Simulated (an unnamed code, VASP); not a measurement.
Two plane-wave programs on Zr3Si

Contents of INCAR:

```
ALGO     = Normal         # electronic algorithm
EDIFF    = 1E-6           # SCF threshold, eV
ENCUT    = 520            # plane-wave cutoff, eV
GGA      = PE             # functional
ISIF     = 2              # what is computed and relaxed
ISMEAR   = 0              # smearing method
LASPH    = T              # aspherical terms in the spheres
LCHARG   = T              # write CHGCAR
LELF     = T              # ELF
LREAL    = F              # projectors in reciprocal space
LVHAR    = T            
LWAVE    = F              # write WAVECAR
NBANDS   = 28             # bands
NELM     = 100            # most SCF steps
PREC     = Accurate       # precision mode
SIGMA    = 0.1            # smearing width, eV
```

File KPOINTS:

```
k-points
0
Gamma
  4 4 6
```

Contents of POSCAR:

```
Zr3Si
1.0
    4.5886959900      0.0000000000      0.0000000000
    0.0000000000      4.5886959900      0.0000000000
    0.0000000000      0.0000000000      3.2248595900
Zr Si
3 1
Direct
    0.5000000000      0.5000000000      0.0000000000
    0.5000000000      0.0000000000      0.5000000000
    0.0000000000      0.5000000000      0.5000000000
    0.0000000000      0.0000000000      0.0000000000
```

Input for the unnamed code:

```yaml
crystal:
  lattice:
    - [4.58869599, 0.0, 0.0]
    - [0.0, 4.58869599, 0.0]
    - [0.0, 0.0, 3.22485959]
  atoms:
    - { symbol: Zr, position: [0.5, 0.5, 0.0] }
    - { symbol: Zr, position: [0.5, 0.0, 0.5] }
    - { symbol: Zr, position: [0.0, 0.5, 0.5] }
    - { symbol: Si, position: [0.0, 0.0, 0.0] }
basis:
  ecutwfc: 420
kpoints:
  mp_grid: { grid: [4, 4, 6] }
hamiltonian:
  xc: pbe
scf:
  occupations: { method: gaussian, width: 0.1 }
  lower_state_search: "off"
output:
  forces: true
  stress: true
  eigenvalues: true
```

Change from the starting cell: species swapped into the Fe3Co type (P4/mmm, No. 123).

Alike in both runs: task single point; functional PBE; k mesh 4 × 4 × 6; occupations gaussian, width 0.1 eV; no spin polarisation.

```csv
,VASP,unnamed code
version,VASP 6.6.1,unnamed code
potentials or method,"VASP PAW PBE potentials, release 64 (Zr_sv, Si), cutoff 520 eV","scalar-relativistic, plane waves, PAW"
valence electrons in the cell,40,40
```

The unnamed code gave:

| Item | Value |
| --- | --- |
| gap on the k mesh at the Fermi level (eV) | none |
| pressure (GPa) | 23.9 |
| traceless stress, the component that is largest in VASP (GPa) | 10.70 |

Q: Which values does VASP return?

A: gap on the k mesh at the Fermi level (eV): none; pressure (GPa): 24.0; traceless stress, the component that is largest in VASP (GPa): 10.70.

A gap of «none» marks a metal or a gap that the smearing closes. With one functional, cell and mesh, what is left measures potentials, basis and numerics.

Time and hardware:

- unnamed code: 4 s of wall time on 1 thread of an AMD EPYC (Zen 3), started by `dft run input.yaml --threads 1 --pin off --max-ram 2560MiB --backend cpu --events-out ev --progress --plain --runs-dir out`.

Each time is that of a single run on a host shared with other jobs, which can slow it. A time includes anything else that the run computed. The unnamed code was a development build. These times show the scale of the cost.
